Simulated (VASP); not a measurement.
# Si3Ge2 (P4mm) in VASP: single point with PBE

Aim: the single point of Si3Ge2 with PBE.

All numbers are computed with VASP 6.6.1; they aren't measurements. Logs are shortened: lines on timing, memory, paths and dates and some standing lists are left out, and cuts for length are marked.

### 1 The cell of the first run

The structure is tetragonal, space group P4mm (No. 99). Conventional cell: a = 3.690 Å, b = 3.690 Å, c = 6.435 Å, α = 90.00°, β = 90.00°, γ = 90.00°. Si (site symmetry 2mm) has 6 Si at 2.55 to 2.61 Å and 4 Ge at 2.73 to 3.46 Å within 3.5 Å. Si (site symmetry 4mm) has 4 Si at 2.55 Å and 5 Ge at 2.67 to 2.86 Å within 3.4 Å. Within 3.5 Å of Ge (site symmetry 4mm) lie 5 Si at 2.67 to 2.73 Å and 4 Ge at 3.01 Å. Ge (site symmetry 4mm) has 8 Si at 2.86 to 3.46 Å and 8 Ge at 3.01 to 3.69 Å within 3.8 Å.

The cell was generated, and may not be a known phase.

### 2 Single point, PBE

The input, INCAR:

```
SYSTEM = Si3Ge2
PREC = Accurate
ENCUT = 500
EDIFF = 1E-6
ISMEAR = 0
SIGMA = 0.2
LREAL = .FALSE.
LASPH = .TRUE.
NELM = 120
ALGO = Normal
ISIF = 2
LWAVE = .FALSE.
LCHARG = .TRUE.
GGA = PE
LELF = .TRUE.
LVHAR = .TRUE.
NBANDS = 28
GGA_COMPAT = .FALSE.
```

The input, KPOINTS:

```
regular mesh
0
G
  4 4 3
  0 0 0
```

The input, POSCAR:

```
Si3Ge2
1.0
    3.6897022775      0.0000000000      0.0000000000
    0.0000000000      3.6897022775      0.0000000000
    0.0000000000      0.0000000000      6.4352690196
Si Ge
3 2
Direct
    0.5000000000      0.0000000000      0.9707829358
    0.0000000000      0.5000000000      0.9707829358
    0.0000000000      0.0000000000      0.2435250813
    0.0000000000      0.0000000000      0.6589154975
    0.5000000000      0.5000000000      0.4259934696
```

Potentials or basis: VASP PAW PBE potentials, release 64 (Si, Ge_d).

Launch:

```sh
$ cat potpaw_PBE.64/Si/POTCAR potpaw_PBE.64/Ge_d/POTCAR > POTCAR
$ mpirun -np 1 vasp_std > vasp.out
```

OUTCAR:

```text
SYSTEM = Si3Ge2
   PREC = Accurate
   ENCUT = 500
   EDIFF = 1E-6
   ISMEAR = 0
   LREAL = .FALSE.
   LASPH = .TRUE.
   NELM = 120
   ISIF = 2
   GGA = PE

 ion  position               nearest neighbor table
   1  0.500  0.000  0.971-   3 2.55   3 2.55   2 2.61   2 2.61   2 2.61   2 2.61   4 2.73   4 2.73

   2  0.000  0.500  0.971-   3 2.55   3 2.55   1 2.61   1 2.61   1 2.61   1 2.61   4 2.73   4 2.73

   3  0.000  0.000  0.244-   1 2.55   2 2.55   2 2.55   1 2.55   4 2.67   5 2.86   5 2.86   5 2.86
                             5 2.86
   4  0.000  0.000  0.659-   3 2.67   2 2.73   1 2.73   2 2.73   1 2.73
   5  0.500  0.500  0.426-   3 2.86   3 2.86   3 2.86   3 2.86

  LATTYP: Found a simple tetragonal cell.
 ALAT       =     3.6897022775
 C/A-ratio  =     1.7441160656

  Lattice vectors:

 A1 = (   3.6897022775,   0.0000000000,   0.0000000000)
 A2 = (   0.0000000000,   3.6897022775,   0.0000000000)
 A3 = (   0.0000000000,   0.0000000000,   6.4352690196)

Analysis of symmetry for initial positions (statically):
=====================================================================
 Subroutine PRICEL returns:
 Original cell was already a primitive cell.

 Routine SETGRP: Setting up the symmetry group for a
 simple tetragonal supercell.

 Subroutine GETGRP returns: Found  8 space group operations
 (whereof  8 operations were pure point group operations)
 out of a pool of 16 trial point group operations.

The static configuration has the point symmetry C_4v.

Analysis of symmetry for dynamics (positions and initial velocities):
=====================================================================
 Subroutine PRICEL returns:
 Original cell was already a primitive cell.

 Routine SETGRP: Setting up the symmetry group for a
 simple tetragonal supercell.

 Subroutine GETGRP returns: Found  8 space group operations
 (whereof  8 operations were pure point group operations)
 out of a pool of 16 trial point group operations.

The dynamic configuration has the point symmetry C_4v.

 Subroutine INISYM returns: Found  8 space group operations
 (whereof  8 operations are pure point group operations),
 and found     1 'primitive' translations

----------------------------------------------------------------------------------------

                                     Primitive cell

  volume of cell :      87.6091

  direct lattice vectors                    reciprocal lattice vectors
     3.689702277  0.000000000  0.000000000     0.271024577  0.000000000  0.000000000
     0.000000000  3.689702277  0.000000000     0.000000000  0.271024577  0.000000000
     0.000000000  0.000000000  6.435269020     0.000000000  0.000000000  0.155393659

  length of vectors
     3.689702277  3.689702277  6.435269020     0.271024577  0.271024577  0.155393659

  position of ions in fractional coordinates (direct lattice)
     0.500000000  0.000000000  0.970782936
     0.000000000  0.500000000  0.970782936
     0.000000000  0.000000000  0.243525081
     0.000000000  0.000000000  0.658915497
     0.500000000  0.500000000  0.425993470

  ion indices of the primitive-cell ions
   primitive index   ion index
                 1           1
                 2           2
                 3           3
                 4           4
                 5           5

----------------------------------------------------------------------------------------

 KPOINTS: regular mesh

Automatic generation of k-mesh.
 Grid dimensions read from file:
 generate k-points for:    4    4    3

 Generating k-lattice:

  Cartesian coordinates                     Fractional coordinates (reciprocal lattice)
     0.067756144  0.000000000  0.000000000     0.250000000  0.000000000  0.000000000
     0.000000000  0.067756144  0.000000000     0.000000000  0.250000000  0.000000000
     0.000000000  0.000000000  0.051797886     0.000000000  0.000000000  0.333333333

  Length of vectors
     0.067756144  0.067756144  0.051797886

  Shift w.r.t. Gamma in fractional coordinates (k-lattice)
     0.000000000  0.000000000  0.000000000

 Subroutine IBZKPT returns following result:
 ===========================================

 Found     12 irreducible k-points:

 Following reciprocal coordinates:
            Coordinates               Weight
  0.000000  0.000000  0.000000      1.000000
  0.250000  0.000000  0.000000      4.000000
  0.500000  0.000000  0.000000      2.000000
  0.250000  0.250000  0.000000      4.000000
  0.500000  0.250000  0.000000      4.000000
  0.500000  0.500000  0.000000      1.000000
  0.000000  0.000000  0.333333      2.000000
  0.250000  0.000000  0.333333      8.000000
  0.500000  0.000000  0.333333      4.000000
  0.250000  0.250000  0.333333      8.000000
  0.500000  0.250000  0.333333      8.000000
  0.500000  0.500000  0.333333      2.000000
   k-points           NKPTS =     12   k-points in BZ     NKDIM =     12   number of bands    NBANDS=     28
   number of dos      NEDOS =    301   number of ions     NIONS =      5
   total plane-waves  NPLWV =  37632
   dimension x,y,z NGX =    28 NGY =   28 NGZ =   48
   dimension x,y,z NGXF=    56 NGYF=   56 NGZF=   96
   ions per type =               3   2
   NGX,Y,Z   is equivalent  to a cutoff of  12.62, 12.62, 12.40 a.u.
   NGXF,Y,Z  is equivalent  to a cutoff of  25.23, 25.23, 24.80 a.u.
 SYSTEM =  Si3Ge2
   PREC   = accura    normal or accurate (medium, high low for compatibility)
   ISTART =      0    job   : 0-new  1-cont  2-samecut
   ICHARG =      2    charge: 1-file 2-atom 10-const
   ISPIN  =      1    spin polarized calculation?
   LNONCOLLINEAR =      F non collinear calculations
   LSORBIT =      F    spin-orbit coupling
   LASPH  =      T    aspherical Exc in radial PAW
   ENCUT  =  500.0 eV  36.75 Ry    6.06 a.u.   6.73  6.73 11.73*2*pi/ulx,y,z
   NELM   =    120;   NELMIN=  2; NELMDL= -5     # of ELM steps
   EDIFF  = 0.1E-05   stopping-criterion for ELM
   LREAL  =      F    real-space projection
   EDIFFG = 0.1E-04   stopping-criterion for IOM
   NSW    =      0    number of steps for IOM
   IBRION =     -1    ionic relax: 0-MD 1-quasi-New 2-CG
   NFREE  =      0    steps in history (QN), initial steepest desc. (CG)
   ISIF   =      2    stress and relaxation
   ISYM   =      2    0-nonsym 1-usesym 2-fastsym
   POTIM  = 0.5000    time-step for ionic-motion
   TEBEG  =    0.0;   TEEND  =   0.0 temperature during run
   PSTRESS=    0.0 pullay stress
   NELECT =      40.0000    total number of electrons
   NUPDOWN=      -1.0000    fix difference up-down
   EMIN   =  10.00;   EMAX   =-10.00  energy-range for DOS
   EFERMI =   0.00;   METHOD = LEGACY
   ISMEAR =     0;   SIGMA  =   0.20  broadening in eV -4-tet -1-fermi 0-gaus
   EFERMI_NEDOS =   21; number of points for ismear=-14 and -15
   IALGO  =     38    algorithm
   IMIX   =      4    mixing-type and parameters
     AMIX     =   0.40;   BMIX     =  1.00
     AMIX_MAG =   1.60;   BMIX_MAG =  1.00
  volume/ion in A,a.u.               =      17.52       118.24
  Fermi-wavevector in a.u.,A,eV,Ry     =   1.260603  2.382194 21.621293  1.589120
  Thomas-Fermi vector in A             =   2.394104
   LORBIT       =      0    0 simple, 1 ext, 2 COOP (PROOUT), +10 PAW based schemes
   GGA     = PE    functional components
   LHFCALC =     F    Hartree Fock is set to
   AEXX    =    0.0000 exact exchange contribution
   IVDW    =     0    specifies the selected vdW correction
   LEPSILON=     F    determine dielectric tensor
   LRPA    =     F    only Hartree local field effects (RPA)
 non-spin polarized calculation
 Gauss-broadening in eV      SIGMA  =   0.20
  energy-cutoff  :      500.00
  volume of cell :       87.61
 maximum number of plane-waves:      2248
 NGX is ok and might be reduce to    28

 number of electron      40.0000009 magnetization

 Free energy of the ion-electron system (eV)
  ---------------------------------------------------
  ext. energy  EPLUGINS =         0.00000000
  ---------------------------------------------------
  free energy    TOTEN  =       -23.25064438 eV

  energy without entropy =      -23.22781111  energy(sigma->0) =      -23.23922775

 E-fermi :   7.5330     XC(G=0): -10.8230

 val. band max:        7.5260704539   @ k =   0.0000   0.0000   0.0000
 cond. band min:       7.5486809560   @ k =   0.0000   0.0000   0.0000
 fundamental gap:      0.0226105021
 Fermi energy:         7.5329844041

 k-point     1 :       0.0000    0.0000    0.0000
  band No.  band energies     occupation
      1     -17.2474      2.00000
      2     -17.2408      2.00000
      3     -17.2408      2.00000
      4     -17.2340      2.00000
      5     -17.2320      2.00000
      6     -17.0686      2.00000
[... 20 lines left out ...]
     27      12.4383      0.00000
     28      13.6277      0.00000

 k-point     2 :       0.2500    0.0000    0.0000
  band No.  band energies     occupation
      1     -17.2466      2.00000
      2     -17.2426      2.00000
      3     -17.2426      2.00000
      4     -17.2347      2.00000
      5     -17.2278      2.00000
      6     -17.0680      2.00000
[... 20 lines left out ...]
     27      12.0090      0.00000
     28      13.2820      0.00000

 k-point     3 :       0.5000    0.0000    0.0000
  band No.  band energies     occupation
      1     -17.2455      2.00000
      2     -17.2451      2.00000
      3     -17.2440      2.00000
      4     -17.2376      2.00000
      5     -17.2211      2.00000
      6     -17.0666      2.00000
[... 20 lines left out ...]
     27      11.1129      0.00000
     28      11.7992      0.00000

 k-point     4 :       0.2500    0.2500    0.0000
  band No.  band energies     occupation
      1     -17.2452      2.00000
      2     -17.2435      2.00000
      3     -17.2433      2.00000
      4     -17.2355      2.00000
      5     -17.2230      2.00000
      6     -17.0658      2.00000
[... 206 lines left out ...]
     27      12.9887      0.00000
     28      13.7849      0.00000

 k-point    11 :       0.5000    0.2500    0.3333
  band No.  band energies     occupation
      1     -17.2462      2.00000
      2     -17.2452      2.00000
      3     -17.2410      2.00000
      4     -17.2372      2.00000
      5     -17.2172      2.00000
      6     -17.0657      2.00000
[... 20 lines left out ...]
     27      13.6640      0.00000
     28      14.6021      0.00000

 k-point    12 :       0.5000    0.5000    0.3333
  band No.  band energies     occupation
      1     -17.2457      2.00000
      2     -17.2457      2.00000
      3     -17.2386      2.00000
      4     -17.2381      2.00000
      5     -17.2125      2.00000
      6     -17.0645      2.00000
[... 20 lines left out ...]
     27      16.1877      0.00000
     28      17.2221      0.00000

------------------------ aborting loop because EDIFF is reached ----------------------------------------

  FORCE on cell =-STRESS in cart. coord.  units (eV):
  Direction    XX          YY          ZZ          XY          YZ          ZX
  --------------------------------------------------------------------------------------
  -------------------------------------------------------------------------------------
  Total       -0.0296249     -0.0296249     -0.0972848      0.0000000      0.0000000      0.0000000
  in kB       -0.5417734     -0.5417734     -1.7791237      0.0000000      0.0000000      0.0000000
  external PRESSURE =      -0.9542235 kB  Pullay stress =       0.0000000 kB

 VOLUME and BASIS-vectors are now :
 -----------------------------------------------------------------------------
  energy-cutoff  :      500.00
  volume of cell :       87.61
      direct lattice vectors                 reciprocal lattice vectors
     3.689702277  0.000000000  0.000000000     0.271024577  0.000000000  0.000000000
     0.000000000  3.689702277  0.000000000     0.000000000  0.271024577  0.000000000
     0.000000000  0.000000000  6.435269020     0.000000000  0.000000000  0.155393659

 POSITION                                       TOTAL-FORCE (eV/Angst)
 -----------------------------------------------------------------------------------
      1.84485      0.00000      6.24725        -0.000000     -0.000000     -0.000787
      0.00000      1.84485      6.24725        -0.000000     -0.000000     -0.000787
      0.00000      0.00000      1.56715        -0.000000     -0.000000      0.001656
      0.00000      0.00000      4.24030         0.000000     -0.000000      0.003785
      1.84485      1.84485      2.74138        -0.000000      0.000000     -0.003866
 -----------------------------------------------------------------------------------
    total drift:                                0.000000      0.000000      0.001219

  FREE ENERGIE OF THE ION-ELECTRON SYSTEM (eV)
  ---------------------------------------------------
  free  energy   TOTEN  =       -23.2506443833 eV

  energy  without entropy=      -23.2278111123  energy(sigma->0) =      -23.23922775
```

Wall time 19 s (1 thread of Intel Xeon 8481C, shared host); peak memory 0.19 GiB.

What came out:

* Free energy: -23.2506 eV
* Pressure: -0.1 GPa
* Largest force: 0.004 eV/Å
* Band gap on the k mesh: zero (bands 20 and 21 overlap by 4.18 eV)

Forces in eV/Å, atoms in the order of the input:
```
Si   0.000  0.000 -0.001
Si   0.000  0.000 -0.001
Si   0.000  0.000  0.002
Ge   0.000  0.000  0.004
Ge   0.000  0.000 -0.004
```

Stress tensor (GPa, compression positive):
```
-0.05  0.00  0.00
 0.00 -0.05  0.00
 0.00  0.00 -0.18
```

Caveat: the k points lie up to 0.43 Å⁻¹ apart, too coarse for converged energies and pressures of a metal.

The gap in the log of VASP goes by the Fermi energy; the results here count the filled bands.